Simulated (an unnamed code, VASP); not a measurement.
## Re in VASP and in the unnamed code

Contents of INCAR:

```
SYSTEM = Re
ALGO = Normal
EDIFF = 1E-6
ENCUT = 520
GGA = PE
ISIF = 2
ISMEAR = 0
LASPH = .True.
LCHARG = .True.
LELF = .True.
LREAL = .False.
LVHAR = .True.
LWAVE = .False.
NBANDS = 14
NELM = 80
PREC = Accurate
SIGMA = 0.1
```

Contents of KPOINTS:

```
k-points
0
Gamma
  18 18 10
  0 0 0
```

File POSCAR:

```
Re
1.0
    2.7748870829      0.0000000000      0.0000000000
   -1.3874435415      2.4031227065      0.0000000000
    0.0000000000      0.0000000000      4.4841279362
Re
2
Direct
    0.3333333333      0.6666666667      0.2500000000
    0.6666666667      0.3333333333      0.7500000000
```

Input for the unnamed code:

```yaml
crystal:
  lattice:
    - [2.7748870829, 0.0, 0.0]
    - [-1.3874435415, 2.4031227065, 0.0]
    - [0.0, 0.0, 4.4841279362]
  atoms:
    - { symbol: Re, position: [0.3333333333, 0.6666666667, 0.25] }
    - { symbol: Re, position: [0.6666666667, 0.3333333333, 0.75] }
basis:
  ecutwfc: 420
kpoints:
  mp_grid: { grid: [18, 18, 10] }
  band_path:
    path:
      - [[0.0, 0.0, 0.0], [0.5, 0.0, 0.0], [0.33333333, 0.33333333, 0.0], [0.0, 0.0, 0.0], [0.0, 0.0, 0.5], [0.5, 0.0, 0.5], [0.33333333, 0.33333333, 0.5], [0.0, 0.0, 0.5]]
      - [[0.5, 0.0, 0.5], [0.5, 0.0, 0.0]]
      - [[0.33333333, 0.33333333, 0.5], [0.33333333, 0.33333333, 0.0]]
    npoints: 14
hamiltonian:
  xc: pbe
scf:
  occupations: { method: gaussian, width: 0.1 }
  n_extra_bands: 6
output:
  forces: true
  stress: true
  eigenvalues: true
  populations: true
  dos: { projected: true, de: 0.02, nscf_kmesh: { grid: [27, 27, 15] } }
  bader: true
  write_density: true
  write_potential: true
  elf: true
  volumetric_format: npy
```

Alike in both runs: task single point; functional PBE; k mesh 18 × 18 × 10; occupations gaussian, width 0.1 eV; no spin polarisation.

```csv
,VASP,unnamed code
version,VASP 6.6.1,unnamed code
potentials or method,"VASP PAW PBE potentials, release 64 (Re)","scalar-relativistic, plane waves, PAW"
plane-wave cutoff (eV),520,420
valence electrons in the cell,14,30
```

|  | VASP | unnamed code | unnamed code less VASP |
| --- | --- | --- | --- |
| gap on the k mesh at the Fermi level (eV) | none | none | - |
| pressure (GPa) | -0.6 | 0.0 | +0.54 |
| traceless stress, the component that is largest in VASP (GPa) | -0.10 | 0.01 | +0.113 |

A gap of «none» marks a metal or a gap that the smearing closes. VASP's potentials hold 14 valence electrons a cell and the unnamed code's 30, so a difference there can come from the potentials and not from the codes.

Spin-orbit coupling is off throughout.

Time and hardware:

|  | VASP | unnamed code |
| --- | --- | --- |
| wall time | not given | 59 s |
| run on | 1 core | 1 thread |
| processor | Intel Xeon 6975P-C (Granite Rapids) | Arm Neoverse N1 |
| launch command | `mpirun -np 1 vasp_std > vasp.out` | `dft run input.yaml --threads 1 --pin off --max-ram 2560MiB --backend cpu --events-out ev --progress --plain --runs-dir out` |

Each run was timed once on a shared host, so it is rough. A run may also have computed things that aren't shown. The unnamed code was a development build.
